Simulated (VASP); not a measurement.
# BaZrO3 (Pm-3m) in VASP: notebook

Runs on BaZrO3. Level: LDA. Tasks: relaxation of cell and atoms, single point.

Program: VASP 6.6.1. These are calculated values, not measurements. Logs are shortened: lines on timing, memory, paths and dates and some standing lists are left out, and cuts for length are marked.

**1. The cell of the first run**

Symmetry: Pm-3m, No. 221, cubic system. The conventional cell has a = 4.212 Å, b = 4.212 Å, c = 4.212 Å, α = 90.00°, β = 90.00°, γ = 90.00°. Ba (site symmetry m-3m) has 12 O at 2.98 Å and 8 Zr at 3.65 Å within 3.9 Å. Zr (site symmetry m-3m) has 6 O at 2.11 Å within 2.8 Å. O (site symmetry 4/mmm) has 2 Zr at 2.11 Å within 2.8 Å.

**2. Relaxation of cell and atoms, LDA**

INCAR reads:

```
SYSTEM = BaZrO3
PREC = Accurate
ENCUT = 600
EDIFF = 1E-7
ISMEAR = 0
SIGMA = 0.02
LREAL = .FALSE.
LASPH = .TRUE.
NELM = 120
ALGO = Normal
ISIF = 3
LWAVE = .FALSE.
LCHARG = .FALSE.
IBRION = 2
NSW = 100
EDIFFG = -0.002
GGA_COMPAT = .FALSE.
NELMIN = 4
```

KPOINTS reads:

```
regular mesh
0
G
  6 6 6
  0 0 0
```

POSCAR reads:

```
BaZrO3
1.0
    4.2123871500      0.0000000000      0.0000000000
    0.0000000000      4.2123871500      0.0000000000
    0.0000000000      0.0000000000      4.2123871500
Ba Zr O
1 1 3
Direct
    0.0000000000      0.0000000000      0.0000000000
    0.5000000000      0.5000000000      0.5000000000
    0.5000000000      0.5000000000      0.0000000000
    0.5000000000      0.0000000000      0.5000000000
    0.0000000000      0.5000000000      0.5000000000
```

Potentials or basis: VASP PAW LDA potentials, release 64 (Ba_sv, Zr_sv, O).

Command:

```
cat potpaw_LDA.64/Ba_sv/POTCAR potpaw_LDA.64/Zr_sv/POTCAR potpaw_LDA.64/O/POTCAR > POTCAR
mpirun -np 1 vasp_std > vasp.out
```

OUTCAR:

```text
SYSTEM = BaZrO3
   PREC = Accurate
   ENCUT = 600
   EDIFF = 1E-7
   ISMEAR = 0
   LREAL = .FALSE.
   LASPH = .TRUE.
   NELM = 120
   ISIF = 3
   IBRION = 2
   NSW = 100
   EDIFFG = -0.002
   NELMIN = 4

 ion  position               nearest neighbor table
   1  0.000  0.000  0.000-   3 2.98   4 2.98   5 2.98   4 2.98   5 2.98   3 2.98   5 2.98   5 2.98
                             3 2.98   4 2.98   4 2.98   3 2.98   2 3.65   2 3.65   2 3.65   2 3.65
   2  0.500  0.500  0.500-   3 2.11   4 2.11   5 2.11   3 2.11   4 2.11   5 2.11   1 3.65   1 3.65
                             1 3.65   1 3.65   1 3.65   1 3.65   1 3.65   1 3.65
   3  0.500  0.500  0.000-   2 2.11   2 2.11   1 2.98   1 2.98   1 2.98   1 2.98
   4  0.500  0.000  0.500-   2 2.11   2 2.11   1 2.98   1 2.98   1 2.98   1 2.98
   5  0.000  0.500  0.500-   2 2.11   2 2.11   1 2.98   1 2.98   1 2.98   1 2.98

  LATTYP: Found a simple cubic cell.
 ALAT       =     4.2123871500

  Lattice vectors:

 A1 = (   4.2123871500,   0.0000000000,   0.0000000000)
 A2 = (   0.0000000000,   4.2123871500,   0.0000000000)
 A3 = (   0.0000000000,   0.0000000000,   4.2123871500)

Analysis of symmetry for initial positions (statically):
=====================================================================
 Subroutine PRICEL returns:
 Original cell was already a primitive cell.

 Routine SETGRP: Setting up the symmetry group for a
 simple cubic supercell.

 Subroutine GETGRP returns: Found 48 space group operations
 (whereof 48 operations were pure point group operations)
 out of a pool of 48 trial point group operations.

The static configuration has the point symmetry O_h .

Analysis of symmetry for dynamics (positions and initial velocities):
=====================================================================
 Subroutine PRICEL returns:
 Original cell was already a primitive cell.

 Routine SETGRP: Setting up the symmetry group for a
 simple cubic supercell.

 Subroutine GETGRP returns: Found 48 space group operations
 (whereof 48 operations were pure point group operations)
 out of a pool of 48 trial point group operations.

The dynamic configuration has the point symmetry O_h .

 Subroutine INISYM returns: Found 48 space group operations
 (whereof 48 operations are pure point group operations),
 and found     1 'primitive' translations

----------------------------------------------------------------------------------------

                                     Primitive cell
[... 82 lines left out ...]
 SYSTEM =  BaZrO3
   PREC   = accura    normal or accurate (medium, high low for compatibility)
   ISTART =      0    job   : 0-new  1-cont  2-samecut
   ICHARG =      2    charge: 1-file 2-atom 10-const
   ISPIN  =      1    spin polarized calculation?
   LNONCOLLINEAR =      F non collinear calculations
   LSORBIT =      F    spin-orbit coupling
   LASPH  =      T    aspherical Exc in radial PAW
   ENCUT  =  600.0 eV  44.10 Ry    6.64 a.u.   8.41  8.41  8.41*2*pi/ulx,y,z
   NELM   =    120;   NELMIN=  4; NELMDL= -5     # of ELM steps
   EDIFF  = 0.1E-06   stopping-criterion for ELM
   LREAL  =      F    real-space projection
   EDIFFG = -.2E-02   stopping-criterion for IOM
   NSW    =    100    number of steps for IOM
   IBRION =      2    ionic relax: 0-MD 1-quasi-New 2-CG
   NFREE  =      1    steps in history (QN), initial steepest desc. (CG)
   ISIF   =      3    stress and relaxation
   ISYM   =      2    0-nonsym 1-usesym 2-fastsym
   POTIM  = 0.5000    time-step for ionic-motion
   TEBEG  =    0.0;   TEEND  =   0.0 temperature during run
   PSTRESS=    0.0 pullay stress
   NELECT =      40.0000    total number of electrons
   NUPDOWN=      -1.0000    fix difference up-down
   EMIN   =  10.00;   EMAX   =-10.00  energy-range for DOS
   EFERMI =   0.00;   METHOD = LEGACY
   ISMEAR =     0;   SIGMA  =   0.02  broadening in eV -4-tet -1-fermi 0-gaus
   EFERMI_NEDOS =   21; number of points for ismear=-14 and -15
   IALGO  =     38    algorithm
   IMIX   =      4    mixing-type and parameters
     AMIX     =   0.40;   BMIX     =  1.00
     AMIX_MAG =   1.60;   BMIX_MAG =  1.00
  volume/ion in A,a.u.               =      14.95       100.88
  Fermi-wavevector in a.u.,A,eV,Ry     =   1.329127  2.511686 24.035768  1.766579
  Thomas-Fermi vector in A             =   2.458313
   LORBIT       =      0    0 simple, 1 ext, 2 COOP (PROOUT), +10 PAW based schemes
   GGA     = CA    functional components
   LHFCALC =     F    Hartree Fock is set to
   AEXX    =    0.0000 exact exchange contribution
   IVDW    =     0    specifies the selected vdW correction
   LEPSILON=     F    determine dielectric tensor
   LRPA    =     F    only Hartree local field effects (RPA)
 conjugate gradient relaxation of ions
 non-spin polarized calculation
 Gauss-broadening in eV      SIGMA  =   0.02
  energy-cutoff  :      600.00
  volume of cell :       74.75
 maximum number of plane-waves:      2517
 NGX is ok and might be reduce to    36
   NGX = 17   NGY = 17   NGZ = 17

--------------------------------------- Ionic step        1  -------------------------------------------

 number of electron      40.0000018 magnetization

 Free energy of the ion-electron system (eV)
  ---------------------------------------------------
  ext. energy  EPLUGINS =         0.00000000
  ---------------------------------------------------
  free energy    TOTEN  =       -45.69581325 eV

  energy without entropy =      -45.69581325  energy(sigma->0) =      -45.69581325

------------------------ aborting loop because EDIFF is reached ----------------------------------------

  FORCE on cell =-STRESS in cart. coord.  units (eV):
  Direction    XX          YY          ZZ          XY          YZ          ZX
  --------------------------------------------------------------------------------------
  -------------------------------------------------------------------------------------
  Total       -2.9310120     -2.9310120     -2.9310120      0.0000000     -0.0000000      0.0000000
  in kB      -62.8265684    -62.8265684    -62.8265684      0.0000000     -0.0000000      0.0000000
  external PRESSURE =     -62.8265684 kB  Pullay stress =       0.0000000 kB
[... 182 lines left out ...]
--------------------------------------- Ionic step        6  -------------------------------------------

 number of electron      39.9999994 magnetization

 Free energy of the ion-electron system (eV)
  ---------------------------------------------------
  ext. energy  EPLUGINS =         0.00000000
  ---------------------------------------------------
  free energy    TOTEN  =       -45.75416013 eV

  energy without entropy =      -45.75416013  energy(sigma->0) =      -45.75416013

 E-fermi :   3.8748     XC(G=0): -11.3572

 val. band max:        3.6457842443   @ k =   0.5000   0.5000   0.5000
 cond. band min:       6.7650213788   @ k =   0.0000   0.0000   0.0000
 fundamental gap:      3.1192371346
 Fermi energy:         3.8748466496

 k-point     1 :       0.0000    0.0000    0.0000
  band No.  band energies     occupation
      1     -42.8663      2.00000
      2     -21.4169      2.00000
      3     -21.2399      2.00000
      4     -21.2399      2.00000
      5     -21.2399      2.00000
      6     -12.4514      2.00000
[... 561 lines left out ...]
  FREE ENERGIE OF THE ION-ELECTRON SYSTEM (eV)
  ---------------------------------------------------
  free  energy   TOTEN  =       -45.7541601257 eV

  energy  without entropy=      -45.7541601257  energy(sigma->0) =      -45.75416013

 reached required accuracy - stopping structural energy minimisation
```

CONTCAR:

```text
BaZrO3
   1.00000000000000
     4.1576615139754507    0.0000000000000000   -0.0000000000000000
    -0.0000000000000000    4.1576615139754507    0.0000000000000000
    -0.0000000000000000   -0.0000000000000000    4.1576615139754507
  Ba              Zr              O
     1     1     3
Direct
     0.0000000000000000    0.0000000000000000    0.0000000000000000
     0.5000000000000000    0.5000000000000000    0.5000000000000000
     0.5000000000000000    0.5000000000000000    0.0000000000000000
     0.5000000000000000    0.0000000000000000    0.5000000000000000
     0.0000000000000000    0.5000000000000000    0.5000000000000000

  0.00000000E+00  0.00000000E+00  0.00000000E+00
  0.00000000E+00  0.00000000E+00  0.00000000E+00
  0.00000000E+00  0.00000000E+00  0.00000000E+00
  0.00000000E+00  0.00000000E+00  0.00000000E+00
  0.00000000E+00  0.00000000E+00  0.00000000E+00
```

Run time: 3.7 min. Hardware: 1 thread of Intel Xeon 8481C, shared host; peak memory 0.22 GiB.

Results:

```yaml
Free_energy: -45.7542 eV
Relaxed_volume: 14.37 Å³/atom
Relaxed_cell: a = 4.158 Å, b = 4.158 Å, c = 4.158 Å, α = 90.00°, β = 90.00°, γ = 90.00°
Space_group_after_relaxing_to_0.1_Å: Pm-3m (No. 221)
Energy_gained_by_relaxing: 11.7 meV/atom
Ionic_steps: 6
Pressure_after_relaxing: 0.0 GPa
Band_gap_on_the_k_mesh: 3.12 eV (least direct gap 3.31 eV)
```

Step by step:
```
step  energy change (eV)  largest force (eV/Å)  pressure (GPa)  volume (Å³)
   1              0.0000                0.0000           -6.28        74.75
   2              0.0309                0.0000            9.07        68.58
   3             -0.0583                0.0000           -0.08        71.90
   4             -0.0583                0.0000            0.06        71.84
   5             -0.0583                0.0000           -0.06        71.89
   6             -0.0583                0.0000            0.00        71.87
```

Final structure:
```
Ba Zr O
1.0
     4.15766    0.00000    0.00000
     0.00000    4.15766    0.00000
     0.00000    0.00000    4.15766
Ba Zr O
1 1 3
Direct
  0.00000 0.00000 0.00000
  0.50000 0.50000 0.50000
  0.50000 0.50000 0.00000
  0.50000 0.00000 0.50000
  0.00000 0.50000 0.50000
```

Caveat: spin-orbit coupling is left out, which moves the levels of the heavy elements.

**3. Single point, LDA**

INCAR reads:

```
  ALGO = Normal
  EDIFF = 1E-6
  ENCUT = 600
  GGA = CA
  GGA_COMPAT = F
  ISIF = 2
  ISMEAR = 0
  LASPH = T
  LCHARG = F
  LREAL = F
  LWAVE = F
  NBANDS = 28
  NELM = 120
  PREC = Accurate
  SIGMA = 0.1
```

KPOINTS reads:

```
k-points
0
Gamma
  4 4 4
```

POSCAR is that of step 2.

Potentials or basis: VASP PAW LDA potentials, release 64 (Ba_sv, Zr_sv, O).

Command:

```
cat potpaw_LDA.64/Ba_sv/POTCAR potpaw_LDA.64/Zr_sv/POTCAR potpaw_LDA.64/O/POTCAR > POTCAR
mpirun -np 1 vasp_std > vasp.out
```

OUTCAR:

```text
EDIFF = 1E-6
   ENCUT = 600
   GGA = CA
   ISIF = 2
   ISMEAR = 0
   LASPH = T
   LREAL = F
   NELM = 120
   PREC = Accurate

 ion  position               nearest neighbor table
   1  0.000  0.000  0.000-   3 2.98   4 2.98   5 2.98   4 2.98   5 2.98   3 2.98   5 2.98   5 2.98
                             3 2.98   4 2.98   4 2.98   3 2.98   2 3.65   2 3.65   2 3.65   2 3.65
   2  0.500  0.500  0.500-   3 2.11   4 2.11   5 2.11   3 2.11   4 2.11   5 2.11   1 3.65   1 3.65
                             1 3.65   1 3.65   1 3.65   1 3.65   1 3.65   1 3.65
[... 501 lines left out ...]
  -------------------------------------------------------------------------------------
  Total       -2.9168560     -2.9168560     -2.9168560      0.0000000     -0.0000000      0.0000000
  in kB      -62.5231340    -62.5231340    -62.5231340      0.0000000     -0.0000000      0.0000000
  external PRESSURE =     -62.5231340 kB  Pullay stress =       0.0000000 kB

 VOLUME and BASIS-vectors are now :
 -----------------------------------------------------------------------------
  energy-cutoff  :      600.00
  volume of cell :       74.75
      direct lattice vectors                 reciprocal lattice vectors
     4.212387150  0.000000000  0.000000000     0.237395084  0.000000000  0.000000000
     0.000000000  4.212387150  0.000000000     0.000000000  0.237395084  0.000000000
     0.000000000  0.000000000  4.212387150     0.000000000  0.000000000  0.237395084

 POSITION                                       TOTAL-FORCE (eV/Angst)
 -----------------------------------------------------------------------------------
      0.00000      0.00000      0.00000         0.000000      0.000000      0.000000
      2.10619      2.10619      2.10619         0.000000      0.000000      0.000000
      2.10619      2.10619      0.00000         0.000000      0.000000      0.000000
      2.10619      0.00000      2.10619         0.000000      0.000000      0.000000
      0.00000      2.10619      2.10619         0.000000      0.000000      0.000000
 -----------------------------------------------------------------------------------
    total drift:                                0.000000      0.000000      0.000000

  FREE ENERGIE OF THE ION-ELECTRON SYSTEM (eV)
  ---------------------------------------------------
  free  energy   TOTEN  =       -45.6857879854 eV

  energy  without entropy=      -45.6857879854  energy(sigma->0) =      -45.68578799
```

OSZICAR:

```text
N       E                     dE             d eps       ncg     rms          rms(c)
DAV:   1     0.327606496610E+03    0.32761E+03   -0.23773E+04   560   0.158E+03
DAV:   2    -0.303661041663E+02   -0.35797E+03   -0.34737E+03   696   0.365E+02
DAV:   3    -0.524006647889E+02   -0.22035E+02   -0.21944E+02   828   0.861E+01
DAV:   4    -0.530995289868E+02   -0.69886E+00   -0.69756E+00   784   0.121E+01
DAV:   5    -0.531142794969E+02   -0.14751E-01   -0.14749E-01   776   0.134E+00    0.283E+01
DAV:   6    -0.459870602955E+02    0.71272E+01   -0.38703E+01   656   0.371E+01    0.129E+01
DAV:   7    -0.457643268985E+02    0.22273E+00   -0.30136E+00   768   0.934E+00    0.776E+00
DAV:   8    -0.456896832578E+02    0.74644E-01   -0.32748E-01   644   0.403E+00    0.624E-01
DAV:   9    -0.456862917101E+02    0.33915E-02   -0.41973E-02   816   0.112E+00    0.498E-01
DAV:  10    -0.456861190377E+02    0.17267E-03   -0.11656E-02   716   0.843E-01    0.229E-01
DAV:  11    -0.456857911997E+02    0.32784E-03   -0.19933E-03   700   0.360E-01    0.326E-02
DAV:  12    -0.456857919761E+02   -0.77643E-06   -0.12605E-04   736   0.758E-02    0.303E-02
DAV:  13    -0.456857879073E+02    0.40688E-05   -0.14604E-05   696   0.265E-02    0.239E-03
DAV:  14    -0.456857879854E+02   -0.78113E-07   -0.67153E-07   384   0.621E-03
   1 F= -.45685788E+02 E0= -.45685788E+02  d E =-.246670E-10
```

stdout:

```text
POSCAR found type information on POSCAR BaZrO
 POSCAR found :  3 types and       5 ions
 scaLAPACK will be used
 LDA part: xc-table for (Slater(with rela. corr.)+CA(PZ))
 , standard interpolation
 POSCAR, INCAR and KPOINTS ok, starting setup
 FFT: planning ... GRIDC
 FFT: planning ... GRID_SOFT
 FFT: planning ... GRID
 WAVECAR not read
 entering main loop
```

It took 23 s on 1 thread of Intel Xeon 8481C, shared host; peak memory 0.19 GiB.

What came out:

```
Free energy            : -45.6858 eV
Pressure               : -6.3 GPa
Band gap on the k mesh : 3.03 eV (least direct gap 3.27 eV)
```

Levels at points of the mesh, in eV from the valence-band top:
```
           k point  band 18  band 19  band 20  band 21  band 22  band 23
(0.00, 0.00, 0.00)    -0.24    -0.24    -0.24     3.03     3.03     3.03
(0.50, 0.00, 0.00)    -1.69    -0.47    -0.47     3.47     5.55     5.55
(0.50, 0.50, 0.00)    -0.94    -0.82    -0.08     5.52     5.52     6.30
(0.50, 0.50, 0.50)     0.00     0.00     0.00     5.85     5.85     5.85
```

Caveat: the cell stands under tension; spin-orbit coupling is left out, which moves the levels of the heavy elements.
